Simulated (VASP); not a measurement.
# CoSn (P6/mmm) in VASP: notebook, part 2 of 2

VASP 6.6.1.

## (3) Single point, PBEsol

This run uses another cell than the first one, of 16.39 Å³/atom.

INCAR

```
ALGO = Normal
EDIFF = 1E-6
ENCUT = 600
GGA = PS
GGA_COMPAT = F
ISIF = 2
ISMEAR = 0
LASPH = T
LCHARG = F
LREAL = F
LWAVE = F
NBANDS = 44
NELM = 120
PREC = Accurate
SIGMA = 0.1
```

KPOINTS

```
k-points
0
Gamma
  9 9 8
```

POSCAR

```
CoSn
1.0
    5.2197175453      0.0000000000      0.0000000000
   -2.6098587727      4.5204079948      0.0000000000
    0.0000000000      0.0000000000      4.1684711704
Co Sn
3 3
Direct
    0.0000000000      0.5000000000      0.0000000000
    0.5000000000      0.5000000000      0.0000000000
    0.5000000000      0.0000000000      0.0000000000
    0.6666666667      0.3333333333      0.5000000000
    0.3333333333      0.6666666667      0.5000000000
    0.0000000000      0.0000000000      0.0000000000
```

Potentials or basis: VASP PAW PBE potentials, release 64 (Co, Sn_d).

On the command line:

```sh
> cat potpaw_PBE.64/Co/POTCAR potpaw_PBE.64/Sn_d/POTCAR > POTCAR
> mpirun -np 1 vasp_std > vasp.out
```

OUTCAR:

```text
EDIFF = 1E-6
   ENCUT = 600
   GGA = PS
   ISIF = 2
   ISMEAR = 0
   LASPH = T
   LREAL = F
   NELM = 120
   PREC = Accurate

 ion  position               nearest neighbor table
   1  0.000  0.500  0.000-   4 2.57   5 2.57   4 2.57   5 2.57   3 2.61   3 2.61   2 2.61   2 2.61
                             6 2.61   6 2.61
   2  0.500  0.500  0.000-   4 2.57   5 2.57   4 2.57   5 2.57   6 2.61   6 2.61   1 2.61   1 2.61
                             3 2.61   3 2.61
   3  0.500  0.000  0.000-   4 2.57   5 2.57   4 2.57   5 2.57   1 2.61   1 2.61   6 2.61   6 2.61
                             2 2.61   2 2.61
[... 1343 lines left out ...]
  Total        0.0038930      0.0038930     -0.0562817     -0.0000000      0.0000000     -0.0000000
  in kB        0.0634145      0.0634145     -0.9168036     -0.0000000      0.0000000     -0.0000000
  external PRESSURE =      -0.2633249 kB  Pullay stress =       0.0000000 kB

 VOLUME and BASIS-vectors are now :
 -----------------------------------------------------------------------------
  energy-cutoff  :      600.00
  volume of cell :       98.36
      direct lattice vectors                 reciprocal lattice vectors
     5.219717545  0.000000000  0.000000000     0.191581248  0.110609485  0.000000000
    -2.609858773  4.520407995  0.000000000     0.000000000  0.221218970  0.000000000
     0.000000000  0.000000000  4.168471170     0.000000000  0.000000000  0.239896106

 POSITION                                       TOTAL-FORCE (eV/Angst)
 -----------------------------------------------------------------------------------
     -1.30493      2.26020      0.00000         0.000000      0.000000      0.000000
      1.30493      2.26020      0.00000         0.000000      0.000000      0.000000
      2.60986      0.00000      0.00000         0.000000      0.000000      0.000000
      2.60986      1.50680      2.08424         0.000000      0.000000      0.000000
     -0.00000      3.01361      2.08424        -0.000000      0.000000      0.000000
      0.00000      0.00000      0.00000         0.000000      0.000000      0.000000
 -----------------------------------------------------------------------------------
    total drift:                                0.000000      0.000000     -0.000000

  FREE ENERGIE OF THE ION-ELECTRON SYSTEM (eV)
  ---------------------------------------------------
  free  energy   TOTEN  =       -36.9819207818 eV

  energy  without entropy=      -36.9695720768  energy(sigma->0) =      -36.97574643
```

OSZICAR:

```text
N       E                     dE             d eps       ncg     rms          rms(c)
DAV:   1     0.726445999141E+03    0.72645E+03   -0.34077E+04  5320   0.274E+03
DAV:   2     0.764888994052E+02   -0.64996E+03   -0.62953E+03  5280   0.643E+02
DAV:   3    -0.339960727213E+02   -0.11048E+03   -0.10692E+03  5360   0.237E+02
DAV:   4    -0.399309446088E+02   -0.59349E+01   -0.58832E+01  5984   0.610E+01
DAV:   5    -0.401061623191E+02   -0.17522E+00   -0.17514E+00  7148   0.957E+00    0.162E+01
DAV:   6    -0.418763429931E+02   -0.17702E+01   -0.32321E+01  6108   0.572E+01    0.167E+01
DAV:   7    -0.372364039129E+02    0.46399E+01   -0.18308E+01  6032   0.440E+01    0.510E+00
DAV:   8    -0.370071156126E+02    0.22929E+00   -0.15661E+00  5644   0.853E+00    0.141E+00
DAV:   9    -0.369841578711E+02    0.22958E-01   -0.16437E-01  6228   0.444E+00    0.476E-01
DAV:  10    -0.369833537880E+02    0.80408E-03   -0.15153E-02  6008   0.104E+00    0.296E-01
DAV:  11    -0.369819412521E+02    0.14125E-02   -0.14690E-03  6728   0.351E-01    0.119E-01
DAV:  12    -0.369819180021E+02    0.23250E-04   -0.28743E-04  6356   0.131E-01    0.327E-02
DAV:  13    -0.369819213443E+02   -0.33423E-05   -0.29684E-05  6204   0.552E-02    0.993E-03
DAV:  14    -0.369819207818E+02    0.56248E-06   -0.16933E-06  4232   0.131E-02
   1 F= -.36981921E+02 E0= -.36975746E+02  d E =-.123487E-01
```

stdout:

```text
POSCAR found type information on POSCAR CoSn
 POSCAR found :  2 types and       6 ions
 scaLAPACK will be used
 -----------------------------------------------------------------------------
|                                                                             |
|                                                                             |
|     You enforced a specific xc type in the INCAR file but a different       |
|     I HOPE YOU KNOW WHAT YOU ARE DOING!                                     |
|                                                                             |
 -----------------------------------------------------------------------------

 LDA part: xc-table for (Slater+PW92), standard interpolation
 POSCAR, INCAR and KPOINTS ok, starting setup
 FFT: planning ... GRIDC
 FFT: planning ... GRID_SOFT
 FFT: planning ... GRID
 WAVECAR not read
 entering main loop
```

It took 5.6 min on 1 thread of Oxide Virtual Turin-like, shared host; peak memory 0.37 GiB.

Results:

```yaml
Free_energy: -36.9819 eV
Pressure: 0.0 GPa
Band_gap_on_the_k_mesh: zero (an odd number of electrons rules out a gap without spin polarisation)
```

Caveat: the PAW data sets were made with another functional, which shifts forces and pressure a little; spin-orbit coupling is left out, which moves the levels of the heavy elements; the run has no spin polarisation. Spin polarisation is off, so any magnetic state and its effect on volume and gap are missing.

## (4) Relaxation of cell and atoms, PBEsol

INCAR

```
SYSTEM = CoSn
PREC = Accurate ; ENCUT = 600
EDIFF = 1E-7 ; ISMEAR = 0
SIGMA = 0.1 ; LREAL = .False.
LASPH = .True. ; NELM = 120
ALGO = Normal ; ISIF = 3
LWAVE = .False. ; LCHARG = .False.
GGA = PS ; IBRION = 2
NSW = 100 ; EDIFFG = -0.005
GGA_COMPAT = .False. ; NELMIN = 4
```

KPOINTS

```
Automatic mesh
0
Gamma
  9 9 8
  0 0 0
```

POSCAR

```
CoSn
1.0
    5.2460399276      0.0000000000      0.0000000000
   -2.6230199638      4.5432038466      0.0000000000
    0.0000000000      0.0000000000      4.1875903000
Co Sn
3 3
Direct
    0.0000000000      0.5000000000      0.0000000000
    0.5000000000      0.5000000000      0.0000000000
    0.5000000000      0.0000000000      0.0000000000
    0.6666666700      0.3333333300      0.5000000000
    0.3333333300      0.6666666700      0.5000000000
    0.0000000000      0.0000000000      0.0000000000
```

On the command line:

```sh
> cat potpaw_PBE.64/Co/POTCAR potpaw_PBE.64/Sn_d/POTCAR > POTCAR
> mpirun -np 1 vasp_std > vasp.out
```

Wall time 17 min (1 thread of Oxide Virtual Turin-like, shared host); peak memory 0.38 GiB.

It converged, with:

* Free energy: -36.9824 eV
* Relaxed volume: 16.39 Å³/atom
* Relaxed cell: a = 5.220 Å, b = 5.220 Å, c = 4.167 Å, α = 90.00°, β = 90.00°, γ = 120.00°
* Space group after relaxing (to 0.1 Å): P6/mmm (No. 191)
* Energy gained by relaxing: 1.7 meV/atom
* Ionic steps: 3
* Pressure after relaxing: 0.0 GPa
* Band gap on the k mesh: zero (an odd number of electrons rules out a gap without spin polarisation)

Step by step:
| step | energy change (eV) | largest force (eV/Å) | pressure (GPa) | volume (Å³) |
| --- | --- | --- | --- | --- |
| 1 | 0.0000 | 0.0000 | -2.12 | 99.81 |
| 2 | 0.0032 | 0.0000 | 2.59 | 96.66 |
| 3 | -0.0100 | 0.0000 | -0.02 | 98.32 |

Final structure:
```yaml
crystal:
  lattice:
    - [5.21989, 0.00000, 0.00000]
    - [-2.60995, 4.52056, 0.00000]
    - [0.00000, 0.00000, 4.16670]
  atoms:
    - { symbol: Co, position: [0.00000, 0.50000, 0.00000] }
    - { symbol: Co, position: [0.50000, 0.50000, 0.00000] }
    - { symbol: Co, position: [0.50000, 0.00000, 0.00000] }
    - { symbol: Sn, position: [0.66667, 0.33333, 0.50000] }
    - { symbol: Sn, position: [0.33333, 0.66667, 0.50000] }
    - { symbol: Sn, position: [0.00000, 0.00000, 0.00000] }
```

Levels at points of the mesh, in eV from the Fermi level:
```csv
k point,band 31,band 32,band 33,band 34,band 35,band 36,band 37,band 38
"(0.00, 0.00, 0.00)",-0.43,-0.43,-0.40,-0.40,0.54,0.70,1.44,1.44
"(0.00, 0.00, 0.50)",-0.96,-0.50,-0.49,-0.49,-0.38,-0.38,-0.18,0.54
```

Caveat: the PAW data sets were made with another functional, which shifts forces and pressure a little; spin-orbit coupling is left out, which moves the levels of the heavy elements; the run has no spin polarisation.

## (5) The runs side by side

| task | cell | k mesh | gap on the mesh (eV) | pressure (GPa) |
| --- | --- | --- | --- | --- |
| single point | a = 5.246, b = 5.246, c = 4.188 Å, angles 90.0, 90.0, 120.0°, 6 atoms | 6 × 6 × 4 | none | -2.0 |
| single point | a = 5.220, b = 5.220, c = 4.168 Å, angles 90.0, 90.0, 120.0°, 6 atoms | 9 × 9 × 8 | none | 0.0 |
| relaxation of cell and atoms | relaxed from a = 5.246, b = 5.246, c = 4.188 Å, angles 90.0, 90.0, 120.0°, 6 atoms | 9 × 9 × 8 | none | 0.0 |

Alike in all rows: level PBEsol; potentials or basis VASP PAW PBE potentials, release 64 (Co, Sn_d); no spin polarisation; cutoff (eV) 600; smearing gaussian 0.1 eV.

Caveats: some runs use coarse meshes; the PAW data sets were made with another functional, which shifts forces and pressure a little; spin-orbit coupling is left out, which moves the levels of the heavy elements; the run has no spin polarisation.

Total energies depend on the potentials used, so only differences within one code and one set of settings carry meaning.
